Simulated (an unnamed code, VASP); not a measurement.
Two plane-wave programs on CdSe

File INCAR:

```
  PREC = Accurate
  ENCUT = 520
  EDIFF = 1E-6
  ISMEAR = 0
  SIGMA = 0.02
  LREAL = F
  LASPH = T
  NELM = 80
  ALGO = Normal
  ISIF = 2
  LWAVE = F
  LCHARG = F
  GGA = PS
  NBANDS = 26
```

Contents of KPOINTS:

```
Automatic mesh
0
Gamma
  15 15 8
```

Contents of POSCAR:

```
CdSe
1.0
    4.3020373087      0.0000000000      0.0000000000
   -2.1510186543      3.7256735973      0.0000000000
    0.0000000000      0.0000000000      7.0215914313
Cd Se
2 2
Direct
    0.6666666667      0.3333333333      0.5001049934
    0.3333333333      0.6666666667      1.0001049934
    0.6666666667      0.3333333333      0.8757550066
    0.3333333333      0.6666666667      0.3757550066
```

Input for the unnamed code:

```yaml
crystal:
  lattice:
    - [4.3020373087, 0.0, 0.0]
    - [-2.1510186543, 3.7256735973, 0.0]
    - [0.0, 0.0, 7.0215914313]
  atoms:
    - { symbol: Cd, position: [0.6666666667, 0.3333333333, 0.5001049934] }
    - { symbol: Cd, position: [0.3333333333, 0.6666666667, 1.0001049934] }
    - { symbol: Se, position: [0.6666666667, 0.3333333333, 0.8757550066] }
    - { symbol: Se, position: [0.3333333333, 0.6666666667, 0.3757550066] }
basis:
  ecutwfc: 420
kpoints:
  mp_grid: { grid: [15, 15, 8] }
hamiltonian:
  xc: pbesol
  pseudopotentials: { kind: paw, paw: { folder: soft_1 } }
scf:
  occupations: { method: gaussian, width: 0.02 }
output:
  forces: true
  stress: true
  eigenvalues: true
```

Alike in both runs: task single point; functional PBEsol; k mesh 15 × 15 × 8; occupations gaussian, width 0.02 eV; no spin polarisation.

|  | VASP | unnamed code |
| --- | --- | --- |
| version | VASP 6.6.1 | unnamed code |
| potentials or method | VASP PAW PBE potentials, release 64 (Cd, Se) | scalar-relativistic, plane waves, PAW |
| plane-wave cutoff (eV) | 520 | 420 |
| valence electrons in the cell | 36 | 72 |

The unnamed code gave:

| Item | Value |
| --- | --- |
| gap on the k mesh at the Fermi level (eV) | 0.54 |
| least direct gap on the mesh (eV) | 0.54 |
| pressure (GPa) | 0.0 |

Q: What did VASP give for the same quantities?

A: gap on the k mesh at the Fermi level (eV): 0.54; least direct gap on the mesh (eV): 0.54; pressure (GPa): 0.3.

VASP's potentials were made for PBE, not for PBEsol, and the unnamed code warns of the same on its side. The functional is the same, so the differences come from potentials, cutoffs and numerics. VASP's potentials hold 36 valence electrons a cell and the unnamed code's 72, so a difference there can come from the potentials and not from the codes.

How long it took:

- unnamed code: 32 s of wall time on 2 threads of an AMD EPYC 7R43 (Zen 3), started by `dft run input.yaml --threads 2 --pin off --max-ram 5120MiB --backend cpu --events-out ev --progress --plain --runs-dir out`.

Each time is that of a single run on a shared host, so it is rough. A time includes anything else that the run computed. The unnamed code was a development build. These times show the scale of the cost.
